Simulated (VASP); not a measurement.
# Ti3O4 (P1) in VASP: single point with PBEsol

Aim: the single point of Ti3O4 with PBEsol.

Everything below comes from runs of VASP 6.6.1. Logs are shortened: lines on timing, memory, paths and dates and some standing lists are left out, and cuts for length are marked.

## Step 1: The cell of the first run

The typed cell holds 7 atoms: a = 5.026 Å, b = 5.026 Å, c = 5.026 Å, α = 131.46°, β = 131.46°, γ = 71.09°.

## Step 2: Single point, PBEsol (atoms moved at random)

Input file INCAR:

```
SYSTEM = Ti3O4
PREC = Accurate
ENCUT = 600
EDIFF = 1E-6
ISMEAR = -1
SIGMA = 0.05
LREAL = .False.
LASPH = .True.
NELM = 120
ALGO = Normal
ISIF = 2
LWAVE = .False.
LCHARG = .False.
GGA = PS
NBANDS = 39
GGA_COMPAT = .False.
```

Input file KPOINTS:

```
Automatic mesh
0
Gamma
  9 9 9
  0 0 0
```

Input file POSCAR:

```
Ti3O4
1.0
   -2.0659088900      2.0659088900      4.0891339800
    2.0659088900     -2.0659088900      4.0891339800
    2.0659088900      2.0659088900     -4.0891339800
Ti O
3 4
Direct
    0.7364950000      0.2479110000      0.4865220000
    0.5110580000      0.4957450000      0.0044210000
    0.2573360000      0.7671190000      0.5129770000
    0.7480080000      0.7632980000     -0.0125380000
    0.5022640000      0.0062170000      0.5010100000
    0.2351650000      0.2434670000      0.0023830000
   -0.0082420000      0.5024240000      0.4941360000
```

Potentials or basis: VASP PAW PBE potentials, release 64 (Ti_sv, O).

Run with:

```
> cat potpaw_PBE.64/Ti_sv/POTCAR potpaw_PBE.64/O/POTCAR > POTCAR
> mpirun -np 1 vasp_std > vasp.out
```

OUTCAR:

```text
SYSTEM = Ti3O4
   PREC = Accurate
   ENCUT = 600
   EDIFF = 1E-6
   ISMEAR = -1
   LREAL = .False.
   LASPH = .True.
   NELM = 120
   ISIF = 2
   GGA = PS

 ion  position               nearest neighbor table
   1  0.736  0.248  0.487-   5 2.01   6 2.03   7 2.05   4 2.06   4 2.08   6 2.11   3 2.84   2 2.86
                             2 2.88   2 2.91   3 2.92
   2  0.511  0.496  0.004-   7 1.99   5 2.03   5 2.10   4 2.13   7 2.14   6 2.15   3 2.83   1 2.86
                             1 2.88   1 2.91   3 2.91
   3  0.257  0.767  0.513-   4 2.00   5 2.03   6 2.05   7 2.09   6 2.10   4 2.13   2 2.83   1 2.84
                             2 2.91   1 2.92
   4  0.748  0.763  0.987-   3 2.00   1 2.06   1 2.08   3 2.13   2 2.13
   5  0.502  0.006  0.501-   1 2.01   3 2.03   2 2.03   2 2.10
   6  0.235  0.243  0.002-   1 2.03   3 2.05   3 2.10   1 2.11   2 2.15
   7  0.992  0.502  0.494-   2 1.99   1 2.05   3 2.09   2 2.14

  LATTYP: Found a body centered tetragonal cell.
 ALAT       =     4.1318177800
 C/A-ratio  =     1.9793389727

  Lattice vectors:

 A1 = (  -2.0659088900,   2.0659088900,   4.0891339800)
 A2 = (   2.0659088900,  -2.0659088900,   4.0891339800)
 A3 = (   2.0659088900,   2.0659088900,  -4.0891339800)

Analysis of symmetry for initial positions (statically):
=====================================================================
 Subroutine PRICEL returns:
 Original cell was already a primitive cell.

 Routine SETGRP: Setting up the symmetry group for a
 body centered tetragonal supercell.

 Subroutine GETGRP returns: Found  1 space group operations
 (whereof  1 operations were pure point group operations)
 out of a pool of 16 trial point group operations.

The static configuration has the point symmetry C_1 .

Analysis of symmetry for dynamics (positions and initial velocities):
=====================================================================
 Subroutine PRICEL returns:
 Original cell was already a primitive cell.

 Routine SETGRP: Setting up the symmetry group for a
 body centered tetragonal supercell.

 Subroutine GETGRP returns: Found  1 space group operations
 (whereof  1 operations were pure point group operations)
 out of a pool of 16 trial point group operations.

The dynamic configuration has the point symmetry C_1 .

 Subroutine INISYM returns: Found  1 space group operations
 (whereof  1 operations are pure point group operations),
 and found     1 'primitive' translations

----------------------------------------------------------------------------------------

                                     Primitive cell

  volume of cell :      69.8094

  direct lattice vectors                    reciprocal lattice vectors
    -2.065908890  2.065908890  4.089133980     0.000000000  0.242024226  0.122275279
     2.065908890 -2.065908890  4.089133980     0.242024226  0.000000000  0.122275279
     2.065908890  2.065908890 -4.089133980     0.242024226  0.242024226  0.000000000

  length of vectors
     5.025631880  5.025631880  5.025631880     0.271158570  0.271158570  0.342273943

  position of ions in fractional coordinates (direct lattice)
     0.736495000  0.247911000  0.486522000
     0.511058000  0.495745000  0.004421000
     0.257336000  0.767119000  0.512977000
     0.748008000  0.763298000  0.987462000
     0.502264000  0.006217000  0.501010000
     0.235165000  0.243467000  0.002383000
     0.991758000  0.502424000  0.494136000

  ion indices of the primitive-cell ions
   primitive index   ion index
                 1           1
                 2           2
                 3           3
                 4           4
                 5           5
                 6           6
                 7           7

----------------------------------------------------------------------------------------

 KPOINTS: Automatic mesh

Automatic generation of k-mesh.
 Grid dimensions read from file:
 generate k-points for:    9    9    9

 Generating k-lattice:

  Cartesian coordinates                     Fractional coordinates (reciprocal lattice)
     0.000000000  0.026891581  0.013586142     0.111111111  0.000000000  0.000000000
     0.026891581  0.000000000  0.013586142     0.000000000  0.111111111  0.000000000
     0.026891581  0.026891581  0.000000000     0.000000000  0.000000000  0.111111111

  Length of vectors
     0.030128730  0.030128730  0.038030438

  Shift w.r.t. Gamma in fractional coordinates (k-lattice)
     0.000000000  0.000000000  0.000000000

 Subroutine IBZKPT returns following result:
 ===========================================

 Found    365 irreducible k-points:

 Following reciprocal coordinates:
            Coordinates               Weight
  0.000000  0.000000  0.000000      1.000000
  0.111111  0.000000  0.000000      2.000000
  0.000000  0.111111  0.000000      2.000000
  0.000000  0.111111 -0.111111      2.000000
  0.111111  0.000000 -0.111111      2.000000
  0.222222  0.000000  0.000000      2.000000
[... 16 lines left out ...]
 -0.000000  0.333333 -0.111111      2.000000
  0.111111  0.222222 -0.333333      2.000000
 [... further k-points ...]
   k-points           NKPTS =    365   k-points in BZ     NKDIM =    365   number of bands    NBANDS=     39
   number of dos      NEDOS =    301   number of ions     NIONS =      7
   total plane-waves  NPLWV =  64000
   dimension x,y,z NGX =    40 NGY =   40 NGZ =   40
   dimension x,y,z NGXF=    80 NGYF=   80 NGZF=   80
   ions per type =               3   4
   NGX,Y,Z   is equivalent  to a cutoff of  13.23, 13.23, 13.23 a.u.
   NGXF,Y,Z  is equivalent  to a cutoff of  26.46, 26.46, 26.46 a.u.
 SYSTEM =  Ti3O4
   PREC   = accura    normal or accurate (medium, high low for compatibility)
   ISTART =      0    job   : 0-new  1-cont  2-samecut
   ICHARG =      2    charge: 1-file 2-atom 10-const
   ISPIN  =      1    spin polarized calculation?
   LNONCOLLINEAR =      F non collinear calculations
   LSORBIT =      F    spin-orbit coupling
   LASPH  =      T    aspherical Exc in radial PAW
   ENCUT  =  600.0 eV  44.10 Ry    6.64 a.u.  10.04 10.04 10.04*2*pi/ulx,y,z
   NELM   =    120;   NELMIN=  2; NELMDL= -5     # of ELM steps
   EDIFF  = 0.1E-05   stopping-criterion for ELM
   LREAL  =      F    real-space projection
   EDIFFG = 0.1E-04   stopping-criterion for IOM
   NSW    =      0    number of steps for IOM
   IBRION =     -1    ionic relax: 0-MD 1-quasi-New 2-CG
   NFREE  =      0    steps in history (QN), initial steepest desc. (CG)
   ISIF   =      2    stress and relaxation
   ISYM   =      2    0-nonsym 1-usesym 2-fastsym
   POTIM  = 0.5000    time-step for ionic-motion
   TEBEG  =    0.0;   TEEND  =   0.0 temperature during run
   PSTRESS=    0.0 pullay stress
   NELECT =      60.0000    total number of electrons
   NUPDOWN=      -1.0000    fix difference up-down
   EMIN   =  10.00;   EMAX   =-10.00  energy-range for DOS
   EFERMI =   0.00;   METHOD = LEGACY
   ISMEAR =    -1;   SIGMA  =   0.05  broadening in eV -4-tet -1-fermi 0-gaus
   EFERMI_NEDOS =   21; number of points for ismear=-14 and -15
   IALGO  =     38    algorithm
   IMIX   =      4    mixing-type and parameters
     AMIX     =   0.40;   BMIX     =  1.00
     AMIX_MAG =   1.60;   BMIX_MAG =  1.00
  volume/ion in A,a.u.               =       9.97        67.30
  Fermi-wavevector in a.u.,A,eV,Ry     =   1.556518  2.941392 32.963473  2.422747
  Thomas-Fermi vector in A             =   2.660302
   LORBIT       =      0    0 simple, 1 ext, 2 COOP (PROOUT), +10 PAW based schemes
   GGA     = PS    functional components
   LHFCALC =     F    Hartree Fock is set to
   AEXX    =    0.0000 exact exchange contribution
   IVDW    =     0    specifies the selected vdW correction
   LEPSILON=     F    determine dielectric tensor
   LRPA    =     F    only Hartree local field effects (RPA)
 non-spin polarized calculation
  energy-cutoff  :      600.00
  volume of cell :       69.81
 maximum number of plane-waves:      2353
   NGX = 21   NGY = 21   NGZ = 21

 number of electron      60.0000003 magnetization

 Free energy of the ion-electron system (eV)
  ---------------------------------------------------
  ext. energy  EPLUGINS =         0.00000000
  ---------------------------------------------------
  free energy    TOTEN  =       -66.07545076 eV

  energy without entropy =      -66.05666800  energy(sigma->0) =      -66.06605938

 E-fermi :   9.5454     XC(G=0): -12.4581

 val. band max:        9.5441825093   @ k =   0.0000  -0.1111  -0.3333
 cond. band min:       9.5458342217   @ k =  -0.4444  -0.0000   0.1111
 fundamental gap:      0.0016517123
 Fermi energy:         9.5454272451

 k-point     1 :       0.0000    0.0000    0.0000
  band No.  band energies     occupation
      1     -48.4743      2.00000
      2     -48.3583      2.00000
      3     -48.2214      2.00000
      4     -25.0454      2.00000
      5     -25.0185      2.00000
      6     -25.0026      2.00000
[... 31 lines left out ...]
     38      11.3628      0.00000
     39      11.4228      0.00000

 k-point     2 :       0.1111    0.0000    0.0000
  band No.  band energies     occupation
      1     -48.4703      2.00000
      2     -48.3608      2.00000
      3     -48.2225      2.00000
      4     -25.0541      2.00000
      5     -25.0134      2.00000
      6     -24.9922      2.00000
[... 31 lines left out ...]
     38      11.4128      0.00000
     39      11.5940      0.00000

 k-point     3 :       0.0000    0.1111    0.0000
  band No.  band energies     occupation
      1     -48.4699      2.00000
      2     -48.3609      2.00000
      3     -48.2229      2.00000
      4     -25.0589      2.00000
      5     -25.0214      2.00000
      6     -24.9785      2.00000
[... 832 lines left out ...]
 k-point    23 :      -0.0000    0.3333   -0.1111
  band No.  band energies     occupation
      1     -48.4528      2.00000
      2     -48.3704      2.00000
      3     -48.2298      2.00000
      4     -25.1125      2.00000
      5     -25.0091      2.00000
      6     -24.9669      2.00000
[... 31 lines left out ...]
     38      11.5160      0.00000
     39      11.7891      0.00000

 k-point    24 :       0.1111    0.2222   -0.3333
  band No.  band energies     occupation
      1     -48.4531      2.00000
      2     -48.3710      2.00000
      3     -48.2289      2.00000
      4     -25.0989      2.00000
      5     -25.0094      2.00000
      6     -24.9737      2.00000
[... 31 lines left out ...]
     38      11.5864      0.00000
     39      11.7930      0.00000

 [... further k-points ...]

------------------------ aborting loop because EDIFF is reached ----------------------------------------

  FORCE on cell =-STRESS in cart. coord.  units (eV):
  Direction    XX          YY          ZZ          XY          YZ          ZX
  --------------------------------------------------------------------------------------
  -------------------------------------------------------------------------------------
  Total       -1.8898238     -2.1926050     -3.5134382      0.0021420     -0.0347808     -0.0543544
  in kB      -43.3728766    -50.3219342    -80.6360483      0.0491594     -0.7982462     -1.2474754
  external PRESSURE =     -58.1102864 kB  Pullay stress =       0.0000000 kB

 VOLUME and BASIS-vectors are now :
 -----------------------------------------------------------------------------
  energy-cutoff  :      600.00
  volume of cell :       69.81
      direct lattice vectors                 reciprocal lattice vectors
    -2.065908890  2.065908890  4.089133980     0.000000000  0.242024226  0.122275279
     2.065908890 -2.065908890  4.089133980     0.242024226  0.000000000  0.122275279
     2.065908890  2.065908890 -4.089133980     0.242024226  0.242024226  0.000000000

 POSITION                                       TOTAL-FORCE (eV/Angst)
 -----------------------------------------------------------------------------------
     -0.00426      2.01448      2.03591         0.107240      0.363256      0.305036
     -0.02250      0.04077      4.09887         0.380103     -0.750546     -0.118443
      2.11293      0.00660      2.09150        -0.282113     -0.664735     -0.328235
      2.07159      2.00842      2.14207        -0.112963      0.786501     -0.494894
      0.01025      2.05983      0.03055        -0.206978     -0.046646     -0.273972
      0.02207     -0.01223      1.94745         0.122124     -0.250249      0.713714
      0.00992      2.03176      4.08932        -0.007412      0.562419      0.196794
 -----------------------------------------------------------------------------------
    total drift:                                0.000149     -0.000112      0.000004

  FREE ENERGIE OF THE ION-ELECTRON SYSTEM (eV)
  ---------------------------------------------------
  free  energy   TOTEN  =       -66.0754507573 eV

  energy  without entropy=      -66.0566679970  energy(sigma->0) =      -66.06605938
```

Wall time 15 min (1 thread of AMD EPYC 9R45 (Zen 5), shared host); peak memory 0.9 GiB.

Results:

- Free energy: -66.0755 eV
- Pressure: -5.8 GPa
- Largest force: 0.936 eV/Å
- Band gap on the k mesh: zero (bands 30 and 31 overlap by 3.15 eV)

Forces on the atoms (eV/Å):
```
Ti   0.107  0.363  0.305
Ti   0.380 -0.751 -0.118
Ti  -0.282 -0.665 -0.328
O   -0.113  0.787 -0.495
O   -0.207 -0.047 -0.274
O    0.122 -0.250  0.714
O   -0.007  0.562  0.197
```

Caveat: the cell differs from its parent crystal (atoms moved at random); the cell stands under tension; the PAW data sets were made with another functional, which shifts forces and pressure a little; semilocal functionals often make such compounds metallic where correlation or magnetic order opens a gap, which also shifts bond lengths.
